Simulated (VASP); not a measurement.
# Hf (P6_3/mmc) in VASP: further runs, part 2 of 3

VASP 6.6.1.

### Step 3. Vibrations by perturbation theory, LDA

This run uses another cell than the first one, of 16.94 Å³/atom.

File INCAR:

```
PREC = Accurate ; ENCUT = 520
EDIFF = 1E-8 ; ISMEAR = 0
SIGMA = 0.1 ; LREAL = False
LASPH = True ; NELM = 60
ALGO = Fast ; ISIF = 2
LWAVE = False ; LCHARG = False
NBANDS = 17 ; IBRION = 8
NSW = 1
```

File KPOINTS:

```
Automatic mesh
0
Gamma
  16 16 10
```

File POSCAR:

```
Hf
1.0
    2.8892580072      0.0000000000      0.0000000000
   -1.4446290036      2.5021708323      0.0000000000
    0.0000000000      0.0000000000      4.6858685570
Hf
2
Direct
    0.3333333333      0.6666666667      0.2500000000
    0.6666666667      0.3333333333      0.7500000000
```

Potentials or basis: VASP PAW LDA potentials, release 64 (Hf_pv).

Launch:

```console
$ cat potpaw_LDA.64/Hf_pv/POTCAR > POTCAR
$ mpirun -np 1 vasp_std > vasp.out
```

OUTCAR:

```text
PREC = Accurate
   ENCUT = 520
   EDIFF = 1E-8
   ISMEAR = 0
   LREAL = False
   LASPH = True
   NELM = 60
   ISIF = 2
   IBRION = 8
   NSW = 1

 ion  position               nearest neighbor table
   1  0.333  0.667  0.250-   2 2.88   2 2.88   2 2.88   2 2.88   2 2.88   2 2.88
   2  0.667  0.333  0.750-   1 2.88   1 2.88   1 2.88   1 2.88   1 2.88   1 2.88

  LATTYP: Found a hexagonal cell.
 ALAT       =     2.8892580072
 C/A-ratio  =     1.6218242003

  Lattice vectors:

 A1 = (   2.8892580072,   0.0000000000,   0.0000000000)
 A2 = (  -1.4446290036,   2.5021708323,   0.0000000000)
 A3 = (   0.0000000000,   0.0000000000,   4.6858685570)

Analysis of symmetry for initial positions (statically):
=====================================================================
 Subroutine PRICEL returns:
 Original cell was already a primitive cell.

 Routine SETGRP: Setting up the symmetry group for a
 hexagonal supercell.

 Subroutine GETGRP returns: Found 24 space group operations
 (whereof 12 operations were pure point group operations)
 out of a pool of 24 trial point group operations.

The static configuration has the point symmetry D_3d.
 The point group associated with its full space group is D_6h.

Analysis of symmetry for dynamics (positions and initial velocities):
=====================================================================
 Subroutine PRICEL returns:
 Original cell was already a primitive cell.

 Routine SETGRP: Setting up the symmetry group for a
 hexagonal supercell.

 Subroutine GETGRP returns: Found 24 space group operations
 (whereof 12 operations were pure point group operations)
 out of a pool of 24 trial point group operations.

The dynamic configuration has the point symmetry D_3d.
 The point group associated with its full space group is D_6h.

 Subroutine INISYM returns: Found 24 space group operations
 (whereof 12 operations are pure point group operations),
 and found     1 'primitive' translations

----------------------------------------------------------------------------------------

                                     Primitive cell

  volume of cell :      33.8761

  direct lattice vectors                    reciprocal lattice vectors
     2.889258007  0.000000000  0.000000000     0.346109623  0.199826484  0.000000000
    -1.444629004  2.502170832  0.000000000     0.000000000  0.399652968  0.000000000
     0.000000000  0.000000000  4.685868557     0.000000000  0.000000000  0.213407608

  length of vectors
     2.889258007  2.889258007  4.685868557     0.399652968  0.399652968  0.213407608

  position of ions in fractional coordinates (direct lattice)
     0.333333333  0.666666667  0.250000000
     0.666666667  0.333333333  0.750000000

  ion indices of the primitive-cell ions
   primitive index   ion index
                 1           1
[... 121 lines left out ...]
  free energy    TOTEN  =       -20.65372742 eV

  energy without entropy =      -20.64597194  energy(sigma->0) =      -20.64984968

 E-fermi :   6.9733     XC(G=0): -12.7999

 val. band max:        6.9708363807   @ k =   0.3750   0.2500   0.4000
 cond. band min:       6.9847229871   @ k =   0.0625  -0.0000   0.4000
 fundamental gap:      0.0138866064
 Fermi energy:         6.9733098288

 k-point     1 :       0.0000    0.0000    0.0000
  band No.  band energies     occupation
      1     -24.1194      2.00000
      2     -22.3350      2.00000
      3     -22.3350      2.00000
      4     -22.0926      2.00000
      5     -22.0726      2.00000
      6     -22.0726      2.00000
[... 457 lines left out ...]
      4     -22.8192      2.00000
      5     -22.5164      2.00000
      6     -22.4605      2.00000
[... 9 lines left out ...]
     16      14.6168      0.00000
     17      15.1394      0.00000

 [... further k-points ...]
[... 5 lines left out ...]
  --------------------------------------------------------------------------------------
  -------------------------------------------------------------------------------------
  Total        7.4313828      7.4313828      7.4511287      0.0000000     -0.0000000      0.0000000
  in kB      351.4688403    351.4688403    352.4027302      0.0000000     -0.0000000      0.0000000
  external PRESSURE =     351.7801369 kB  Pullay stress =       0.0000000 kB

 VOLUME and BASIS-vectors are now :
 -----------------------------------------------------------------------------
  energy-cutoff  :      520.00
  volume of cell :       33.88
      direct lattice vectors                 reciprocal lattice vectors
     2.889258007  0.000000000  0.000000000     0.346109623  0.199826484  0.000000000
    -1.444629004  2.502170832  0.000000000     0.000000000  0.399652968  0.000000000
     0.000000000  0.000000000  4.685868557     0.000000000  0.000000000  0.213407608

 POSITION                                       TOTAL-FORCE (eV/Angst)
 -----------------------------------------------------------------------------------
     -0.00000      1.66811      1.17147         0.000000     -0.000000      0.000000
      1.44463      0.83406      3.51440        -0.000000      0.000000      0.000000
 -----------------------------------------------------------------------------------
    total drift:                               -0.000000      0.000000     -0.000000

  FREE ENERGIE OF THE ION-ELECTRON SYSTEM (eV)
  ---------------------------------------------------
  free  energy   TOTEN  =       -20.6537274220 eV

  energy  without entropy=      -20.6459719360  energy(sigma->0) =      -20.64984968

[... ionic steps 2 to 3 ...]

--------------------------------------- Ionic step        4  -------------------------------------------

------------------------ aborting loop because EDIFF is reached ----------------------------------------

[... ionic steps 5 to 5 ...]

--------------------------------------- Ionic step        6  -------------------------------------------

 Free energy of the ion-electron system (eV)
  ---------------------------------------------------
  ---------------------------------------------------
  free energy    TOTEN  =        -0.24691351 eV

  energy without entropy =       -0.24691351

------------------------ aborting loop because EDIFF is reached ----------------------------------------

 INTERNAL STRAIN TENSOR  FOR ION    1  DIRECTION 3   (eV/Angst):
 -----------------------------------------------------------------------------
     0.07855  0.00000  0.00000
     0.00000  0.07855  0.00000
     0.00000  0.00000 -0.13625

 INTERNAL STRAIN TENSOR FOR ION    2 for displacements in x,y,z  (eV/Angst):
          X           Y           Z          XY          YZ          ZX
  --------------------------------------------------------------------------------
  x     0.00000     0.00000     0.00000     3.36252     0.00000     0.00000
  y     3.36252    -3.36252     0.00000     0.00000     0.00000     0.00000
  z    -0.00000    -0.00000    -0.00000     0.00000     0.00000     0.00000

 SECOND DERIVATIVES (NOT SYMMETRIZED)
 ------------------------------------
               1X          1Y          1Z          2X          2Y          2Z
  1X    -0.734498    0.000000    0.000000    0.734498    0.000000    0.000000
  1Y     0.000000   -0.734498    0.000000    0.000000    0.734498    0.000000
  1Z     0.000000    0.000000  -12.342874    0.000000    0.000000   12.342874
  2X     0.734498    0.000000    0.000000   -0.734498    0.000000    0.000000
  2Y     0.000000    0.734498    0.000000    0.000000   -0.734498    0.000000
  2Z     0.000000    0.000000   12.342874    0.000000    0.000000  -12.342874

 Eigenvectors and eigenvalues of the dynamical matrix
 ----------------------------------------------------

   1 f  =    5.813892 THz    36.529758 2PiTHz  193.930547 cm-1    24.044313 meV
             X         Y         Z           dx          dy          dz
     -0.000000  1.668114  1.171467     0.000000    0.000000   -0.707107
      1.444629  0.834057  3.514401     0.000000    0.000000    0.707107
[... 21 lines left out ...]
   6 f  =    0.000000 THz     0.000000 2PiTHz    0.000000 cm-1     0.000000 meV
             X         Y         Z           dx          dy          dz
     -0.000000  1.668114  1.171467     0.000000    0.000000    0.707107
      1.444629  0.834057  3.514401     0.000000    0.000000    0.707107

--------------------------------------------------------------------------------------------------------

 ELASTIC MODULI CONTR FROM IONIC RELAXATION (kBar)
 Direction    XX          YY          ZZ          XY          YZ          ZX
 --------------------------------------------------------------------------------
 XX        -728.0429    728.0429     -0.0000      0.0000      0.0000      0.0000
 YY         728.0429   -728.0429     -0.0000      0.0000      0.0000      0.0000
 ZZ          -0.0000     -0.0000     -0.0000      0.0000      0.0000      0.0000
 XY           0.0000      0.0000      0.0000   -728.0429      0.0000      0.0000
 YZ           0.0000      0.0000      0.0000      0.0000      0.0000      0.0000
 ZX           0.0000      0.0000      0.0000      0.0000      0.0000      0.0000
 --------------------------------------------------------------------------------
```

OSZICAR:

```text
N       E                     dE             d eps       ncg     rms          rms(c)
DAV:   1     0.529088898321E+02    0.52909E+02   -0.11693E+04  6168   0.116E+03
DAV:   2    -0.195581772000E+02   -0.72467E+02   -0.70694E+02  8029   0.260E+02
DAV:   3    -0.211712145790E+02   -0.16130E+01   -0.16025E+01  7418   0.264E+01
DAV:   4    -0.211801047126E+02   -0.88901E-02   -0.88858E-02  7832   0.228E+00
[... 61 lines left out ...]
RMM:  22    -0.246913512254E+00   -0.38569E-08    0.17847E-07 21627   0.276E-04    0.142E-06
RMM:  23    -0.246913511261E+00    0.99335E-09    0.19520E-07 21875   0.276E-04    0.111E-06
RMM:  24    -0.246913512150E+00   -0.88959E-09    0.18337E-07 22056   0.276E-04    0.142E-06
RMM:  25    -0.246913510994E+00    0.11564E-08    0.20041E-07 22016   0.276E-04    0.111E-06
RMM:  26    -0.246913511279E+00   -0.28465E-09    0.19166E-07 22120   0.276E-04    0.127E-06
 Linear response finished
```

stdout:

```text
POSCAR found type information on POSCAR Hf
 POSCAR found :  1 types and       2 ions
 scaLAPACK will be used
 LDA part: xc-table for (Slater(with rela. corr.)+CA(PZ))
 , standard interpolation
 POSCAR, INCAR and KPOINTS ok, starting setup
 FFT: planning ... GRIDC
 FFT: planning ... GRID_SOFT
 FFT: planning ... GRID
 WAVECAR not read
 entering main loop
 Linear response reoptimize wavefunctions to high precision
 Linear response DOF=           2
 Linear response progress:
 first order change of Fermi-energy  -0.11736E-04
 force on displaced ion       1 direction 1 :  -0.734   0.000   0.000
 Linear response progress:
 first order change of Fermi-energy  -0.99060E-04
 force on displaced ion       1 direction 3 :  -0.000   0.000 -12.343
 Linear response finished
```

Run time: 12 min. Hardware: 1 thread of Intel Xeon Platinum 8488C (Sapphire Rapids), shared host; peak memory 0.87 GiB.

What came out:

| Property | Result |
| --- | --- |
| Highest phonon frequency at Γ | 194 cm⁻¹ |

Phonon frequencies in cm⁻¹ (negative: imaginary):
| q point | frequencies |
| --- | --- |
| (0.000, 0.000, 0.000) | 0 0 0 47 47 194 |

Caveat: the cell stands under pressure or tension, which shifts response properties; spin-orbit coupling is left out, which moves the levels of the heavy elements.

### Step 4. Elastic constants, LDA

This run uses another cell than the first one, of 19.35 Å³/atom.

File INCAR:

```
PREC = Accurate ; ENCUT = 600
EDIFF = 1E-8 ; ISMEAR = 0
SIGMA = 0.1 ; LREAL = F
LASPH = T ; NELM = 60
ALGO = Normal ; ISIF = 3
LWAVE = F ; LCHARG = F
IBRION = 6 ; NFREE = 2
POTIM = 0.015 ; NSW = 1
```

KPOINTS is that of step 3.

File POSCAR:

```
Hf
1.0
    3.0372208165      0.0000000000      0.0000000000
   -1.5186104083      2.6303103840      0.0000000000
    0.0000000000      0.0000000000      4.8433521047
Hf
2
Direct
    0.3333333333      0.6666666667      0.2500000000
    0.6666666667      0.3333333333      0.7500000000
```

Launch:

```console
$ cat potpaw_LDA.64/Hf_pv/POTCAR > POTCAR
$ mpirun -np 1 vasp_std > vasp.out
```

It took 83 min on 1 thread of Oxide Virtual Turin-like, shared host; peak memory 0.8 GiB.

The run converged. Its results:

```yaml
Voigt_bulk_modulus: 155 GPa
Highest_phonon_frequency_at_Γ: 142 cm⁻¹
```

Phonon frequencies in cm⁻¹ (negative: imaginary):
```
              q point      frequencies
(0.000, 0.000, 0.000)  0 0 0 68 68 142
```

Elastic tensor in Voigt notation (GPa, in the Cartesian axes of the cell as first typed):
```
236 104 111   0   0   0
104 236 111   0   0   0
111 111 273   0   0   0
  0   0   0  43   0   0
  0   0   0   0  43   0
  0   0   0   0   0  66
```

Clamped-ion elastic tensor (GPa):
```
249  91 111   0   0   0
 91 249 111   0   0   0
111 111 273   0   0   0
  0   0   0  43   0   0
  0   0   0   0  43   0
  0   0   0   0   0  79
```

On the elastic constants: the cell is under a pressure of 10.2 GPa, the mean of the first three numbers on the first "in kB" line of OUTCAR. That line isn't among those quoted here. By convention, VASP's IBRION = 6 tables give the curvature of the energy in logarithmic strain, while the moduli and stability follow from the slopes of stress against strain. In a stressed cell the two differ by the pressure in the nine constants of the upper-left block (C11, C12, …, C33). So 10.2 GPa was added to those nine, and the others, such as C44, are unchanged. That makes C11 236 GPa in place of 225, and the Voigt bulk modulus 155 GPa in place of 145.

Caveat: the cell is under stress, which shifts elastic constants; spin-orbit coupling is left out, which moves the levels of the heavy elements.

[end of part 2 of 3]
